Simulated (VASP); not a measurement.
A run of VASP 6.6.1:

File INCAR:

```
SYSTEM = Ag
PREC = Accurate ; ENCUT = 500
EDIFF = 1E-7 ; ISMEAR = 0
SIGMA = 0.1 ; LREAL = .FALSE.
LASPH = .TRUE. ; NELM = 120
ALGO = Normal ; ISIF = 3
LWAVE = .FALSE. ; LCHARG = .FALSE.
IBRION = 2 ; NSW = 100
EDIFFG = -0.002 ; GGA_COMPAT = .FALSE.
NELMIN = 4
```

The input KPOINTS:

```
Automatic mesh
0
G
  14 14 14
  0 0 0
```

The input POSCAR:

```
Ag
1.0
   -1.6229757833      1.6229757833      1.6229757833
    1.6229757833     -1.6229757833      1.6229757833
    1.6229757833      1.6229757833     -1.6229757833
Ag
1
Direct
    0.0000000000      0.0000000000      0.0000000000
```

Potentials or basis: VASP PAW LDA potentials, release 64 (Ag).

Command:

```sh
$ cat potpaw_LDA.64/Ag/POTCAR > POTCAR
$ mpirun -np 1 vasp_std > vasp.out
```

Hardware: 1 thread of Intel Xeon 8259CL (shared host).

Q: Estimate the wall time of this run.

A: Run time: 59 s on 1 thread of Intel Xeon 8259CL, on a shared host, peak memory 0.15 GiB. Counts: scf iterations 41, k points 104, ion steps 6.
